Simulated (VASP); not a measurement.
# W (Immm) in VASP: further runs, part 2 of 2

VASP 6.6.1. The steps go on from the part before.

**3. Single point, r2SCAN (strain +0.0875 x Voigt [1, -1, 0, 0, 0, 0])**

Input file POSCAR:

```
W
1.0
   -1.7370637500      1.4575362500      1.5973000000
    1.7370637500     -1.4575362500      1.5973000000
    1.7370637500      1.4575362500     -1.5973000000
W
1
Direct
    0.0000000000      0.0000000000      0.0000000000
```

Input file INCAR.step1:

```
SYSTEM = W
  ALGO = Normal
  EDIFF = 1E-4
  ENCUT = 520
  GGA = PE
  ISMEAR = 0
  LASPH = .TRUE.
  LCHARG = .FALSE.
  LREAL = .FALSE.
  LWAVE = .TRUE.
  NBANDS = 13
  NELM = 60
  PREC = Accurate
  SIGMA = 0.15
```

Input file INCAR.step2:

```
SYSTEM = W
  ALGO = Normal
  EDIFF = 1E-6
  ENCUT = 520
  ISIF = 2
  ISMEAR = 0
  ISTART = 1
  LASPH = .TRUE.
  LCHARG = .FALSE.
  LMIXTAU = .TRUE.
  LREAL = .FALSE.
  LWAVE = .FALSE.
  METAGGA = R2SCAN
  NBANDS = 13
  NELM = 60
  PREC = Accurate
  SIGMA = 0.15
```

Input file KPOINTS:

```
k-points
0
G
  20 20 20
  0 0 0
```

Potentials or basis: VASP PAW PBE potentials, release 64 (W_sv).

Started as:

```sh
$ cat potpaw_PBE.64/W_sv/POTCAR > POTCAR
$ cp INCAR.step1 INCAR
$ mpirun -np 1 vasp_std > vasp.out
$ cp INCAR.step2 INCAR
$ mpirun -np 1 vasp_std > vasp.out
```

OUTCAR:

```text
SYSTEM = W
   EDIFF = 1E-6
   ENCUT = 520
   ISIF = 2
   ISMEAR = 0
   ISTART = 1
   LASPH = .TRUE.
   LREAL = .FALSE.
   METAGGA = R2SCAN
   NELM = 60
   PREC = Accurate

 ion  position               nearest neighbor table
   1  0.000  0.000  0.000-

  LATTYP: Found a body centered orthorhombic cell.
 ALAT       =     2.9150725000
 B/A-ratio  =     1.0958904110
 C/A-ratio  =     1.1917808219

  Lattice vectors:

 A1 = (  -1.7370637500,  -1.4575362500,  -1.5973000000)
[... 565 lines left out ...]
     13      28.7790      0.00000

 [... further k-points ...]

------------------------ aborting loop because EDIFF is reached ----------------------------------------

  FORCE on cell =-STRESS in cart. coord.  units (eV):
  Direction    XX          YY          ZZ          XY          YZ          ZX
  --------------------------------------------------------------------------------------
  -------------------------------------------------------------------------------------
  Total       -2.0889728      2.4641517     -0.5793392      0.0000000      0.0000000      0.0000000
  in kB     -206.9006049    244.0598954    -57.3801806      0.0000000      0.0000000      0.0000000
  external PRESSURE =      -6.7402967 kB  Pullay stress =       0.0000000 kB

 VOLUME and BASIS-vectors are now :
 -----------------------------------------------------------------------------
  energy-cutoff  :      520.00
  volume of cell :       16.18
      direct lattice vectors                 reciprocal lattice vectors
    -1.737063750  1.457536250  1.597300000     0.000000000  0.343044641  0.313028235
     1.737063750 -1.457536250  1.597300000     0.287842055  0.000000000  0.313028235
     1.737063750  1.457536250 -1.597300000     0.287842055  0.343044641  0.000000000

 POSITION                                       TOTAL-FORCE (eV/Angst)
 -----------------------------------------------------------------------------------
      0.00000      0.00000      0.00000         0.000000     -0.000000      0.000000
 -----------------------------------------------------------------------------------
    total drift:                                0.000000      0.000000     -0.000000

  FREE ENERGIE OF THE ION-ELECTRON SYSTEM (eV)
  ---------------------------------------------------
  free  energy   TOTEN  =       -51.1182082913 eV

  energy  without entropy=      -51.1121502826  energy(sigma->0) =      -51.11517929
```

It took 15 min on 1 thread of Intel Xeon Platinum 8259CL at 2.50GHz (Skylake/Cascade Lake), shared host; peak memory 0.34 GiB.

Results:

- Free energy: -51.1182 eV
- Pressure: -0.7 GPa
- Band gap on the k mesh: zero (bands 7 and 8 overlap by 6.23 eV)

Levels at points of the mesh, in eV from the Fermi level:
| k point | band 3 | band 4 | band 5 | band 6 | band 7 | band 8 | band 9 | band 10 | band 11 | band 12 |
| --- | --- | --- | --- | --- | --- | --- | --- | --- | --- | --- |
| (0.00, 0.00, 0.00) | -39.02 | -38.94 | -10.00 | -2.29 | -0.79 | 0.15 | 0.87 | 3.58 | 13.83 | 15.31 |
| (0.50, 0.00, 0.00) | -39.49 | -39.15 | -6.36 | -4.64 | 1.27 | 3.17 | 4.81 | 6.20 | 11.81 | 12.12 |
| (0.00, 0.50, 0.00) | -39.25 | -38.99 | -6.48 | -2.12 | -0.20 | 0.45 | 2.95 | 5.87 | 10.61 | 12.67 |
| (0.50, 0.50, 0.00) | -39.43 | -39.08 | -6.38 | -3.59 | 0.65 | 1.38 | 4.64 | 5.77 | 11.37 | 12.05 |
| (0.50, 0.50, 0.50) | -39.91 | -39.59 | -6.03 | -5.66 | 4.98 | 5.29 | 5.57 | 6.02 | 8.30 | 11.13 |

Caveat: the cell differs from its parent crystal (strain +0.0875 x Voigt [1, -1, 0, 0, 0, 0]); the stress differs along the axes, from -21 to 24 GPa; the PAW data sets were made with another functional, which shifts forces and pressure a little; spin-orbit coupling is left out, which moves the levels of the heavy elements.

**4. Single point, r2SCAN (strain +0.0750 x Voigt [1, -1, 0, 0, 0, 0])**

Input file POSCAR:

```
W
1.0
   -1.7170975000      1.4775025000      1.5973000000
    1.7170975000     -1.4775025000      1.5973000000
    1.7170975000      1.4775025000     -1.5973000000
W
1
Direct
    0.0000000000      0.0000000000      0.0000000000
```

Input file INCAR.step1:

```
SYSTEM = W
PREC = Accurate
ENCUT = 520
ISMEAR = 0
SIGMA = 0.15
LREAL = .FALSE.
LASPH = .TRUE.
NELM = 100
NBANDS = 13
GGA = PE
ALGO = Normal
EDIFF = 1E-4
LWAVE = .TRUE.
LCHARG = .FALSE.
```

Input file INCAR.step2:

```
SYSTEM = W
PREC = Accurate
ENCUT = 520
EDIFF = 1E-6
ISMEAR = 0
SIGMA = 0.15
LREAL = .FALSE.
LASPH = .TRUE.
NELM = 100
ALGO = Normal
ISIF = 2
LWAVE = .FALSE.
LCHARG = .TRUE.
METAGGA = R2SCAN
LMIXTAU = .TRUE.
LELF = .TRUE.
LVHAR = .TRUE.
NBANDS = 13
ISTART = 1
```

Input file KPOINTS:

```
Automatic mesh
0
G
  20 20 20
  0 0 0
```

Potentials or basis: VASP PAW PBE potentials, release 64 (W_sv).

Started as:

```sh
$ cat potpaw_PBE.64/W_sv/POTCAR > POTCAR
$ cp INCAR.step1 INCAR
$ mpirun -np 1 vasp_std > vasp.out
$ cp INCAR.step2 INCAR
$ mpirun -np 1 vasp_std > vasp.out
```

OUTCAR:

```text
SYSTEM = W
   PREC = Accurate
   ENCUT = 520
   EDIFF = 1E-6
   ISMEAR = 0
   LREAL = .FALSE.
   LASPH = .TRUE.
   NELM = 100
   ISIF = 2
   METAGGA = R2SCAN
   ISTART = 1

 ion  position               nearest neighbor table
   1  0.000  0.000  0.000-

  LATTYP: Found a body centered orthorhombic cell.
 ALAT       =     2.9550050000
 B/A-ratio  =     1.0810810811
 C/A-ratio  =     1.1621621622

  Lattice vectors:

[... 555 lines left out ...]
      2     -29.1340      2.00000
      3     -28.4706      2.00000
      4     -28.1632      2.00000
      5       4.7528      2.00000
      6       6.8190      2.00000
      7      10.2336      2.00000
      8      13.7804      0.00000
      9      14.9950      0.00000
     10      15.3901      0.00000
     11      24.2327      0.00000
     12      25.3364      0.00000
     13      28.9961      0.00000

 [... further k-points ...]
[... 5 lines left out ...]
  --------------------------------------------------------------------------------------
  -------------------------------------------------------------------------------------
  Total       -2.1679829      2.1158003     -0.6035804      0.0000000      0.0000000      0.0000000
  in kB     -214.2874625    209.1296435    -59.6590075      0.0000000      0.0000000      0.0000000
  external PRESSURE =     -21.6056088 kB  Pullay stress =       0.0000000 kB

 VOLUME and BASIS-vectors are now :
 -----------------------------------------------------------------------------
  energy-cutoff  :      520.00
  volume of cell :       16.21
      direct lattice vectors                 reciprocal lattice vectors
    -1.717097500  1.477502500  1.597300000     0.000000000  0.338408903  0.313028235
     1.717097500 -1.477502500  1.597300000     0.291189056  0.000000000  0.313028235
     1.717097500  1.477502500 -1.597300000     0.291189056  0.338408903  0.000000000

 POSITION                                       TOTAL-FORCE (eV/Angst)
 -----------------------------------------------------------------------------------
      0.00000      0.00000      0.00000         0.000000      0.000000      0.000000
 -----------------------------------------------------------------------------------
    total drift:                               -0.000000      0.000000     -0.000000

  FREE ENERGIE OF THE ION-ELECTRON SYSTEM (eV)
  ---------------------------------------------------
  free  energy   TOTEN  =       -51.1742315271 eV

  energy  without entropy=      -51.1687906592  energy(sigma->0) =      -51.17151109
```

OUTCAR.step1:

```text
SYSTEM = W
   PREC = Accurate
   ENCUT = 520
   ISMEAR = 0
   LREAL = .FALSE.
   LASPH = .TRUE.
[... 603 lines left out ...]
 POSITION                                       TOTAL-FORCE (eV/Angst)
 -----------------------------------------------------------------------------------
      0.00000      0.00000      0.00000         0.000000      0.000000     -0.000000
 -----------------------------------------------------------------------------------
    total drift:                                0.000000      0.000000      0.000000

  FREE ENERGIE OF THE ION-ELECTRON SYSTEM (eV)
  ---------------------------------------------------
  free  energy   TOTEN  =       -12.7925145711 eV

  energy  without entropy=      -12.7863466688  energy(sigma->0) =      -12.78943062
```

It took 14 min on 1 thread of Intel Xeon Platinum 8259CL at 2.50GHz (Skylake/Cascade Lake), shared host; peak memory 0.35 GiB.

Results:

```
Free energy            : -51.1742 eV
Pressure               : -2.2 GPa
Band gap on the k mesh : zero (bands 7 and 8 overlap by 6.18 eV)
```

Caveat: the cell differs from its parent crystal (strain +0.0750 x Voigt [1, -1, 0, 0, 0, 0]); the stress differs along the axes, from -21 to 21 GPa; the PAW data sets were made with another functional, which shifts forces and pressure a little; spin-orbit coupling is left out, which moves the levels of the heavy elements.

**5. Summary**

| cell | gap on the mesh (eV) | pressure (GPa) |
| --- | --- | --- |
| a = 2.776 Å, angles 117.6, 101.5, 109.7°, 1 atom | none | 1.0 |
| a = 2.774 Å, angles 102.4, 116.6, 109.7°, 1 atom | none | -0.7 |
| a = 2.772 Å, angles 103.4, 115.6, 109.6°, 1 atom | none | -2.2 |

Alike in all rows: task single point; level r2SCAN; potentials or basis VASP PAW PBE potentials, release 64 (W_sv); no spin polarisation; k mesh 20 × 20 × 20; cutoff (eV) 520; smearing gaussian 0.15 eV.

Caveats: the PAW data sets were made with another functional, which shifts forces and pressure a little; spin-orbit coupling is left out, which moves the levels of the heavy elements; the stress differs along the axes, from -19 to 27 GPa (at least some runs); the stress differs along the axes, from -21 to 24 GPa (at least some runs); the stress differs along the axes, from -21 to 21 GPa (at least some runs).

Absolute energies hang on the potentials; compare differences alone.
